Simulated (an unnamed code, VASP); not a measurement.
# Ba: VASP beside the unnamed code

```
CELL_PARAMETERS angstrom
3.45551 -2.43540 0.00000
3.45551 2.43540 0.00000
0.00000 0.00000 6.91957
ATOMIC_POSITIONS crystal
Ba 0.75071 0.24929 0.25000
Ba 0.24929 0.75071 0.75000
```

Alike in both runs: task relaxation of cell and atoms; functional PBEsol; k mesh 10 × 10 × 6; occupations gaussian, width 0.1 eV; no spin polarisation.

```csv
,VASP,unnamed code
version,VASP 6.6.1,unnamed code
potentials or method,"VASP PAW PBE potentials, release 64 (Ba_sv)","scalar-relativistic, plane waves, PAW"
plane-wave cutoff (eV),600,420
valence electrons in the cell,20,20
```

The unnamed code gave:

| Item | Value |
| --- | --- |
| gap on the k mesh at the Fermi level, each at its own relaxed structure (eV) | none |
| relaxed volume (Å³/atom) | 58.23 |
| relaxed length of the cell vector where the two differ most in proportion (Å) | 4.227 |

What did VASP give for the same quantities?

gap on the k mesh at the Fermi level, each at its own relaxed structure (eV): none; relaxed volume (Å³/atom): 58.64; relaxed length of the cell vector where the two differ most in proportion (Å): 4.237.

VASP's potentials were made for PBE, not for PBEsol. A gap of «none» marks a metal or a gap that the smearing closes.

Neither program's run includes spin-orbit coupling.
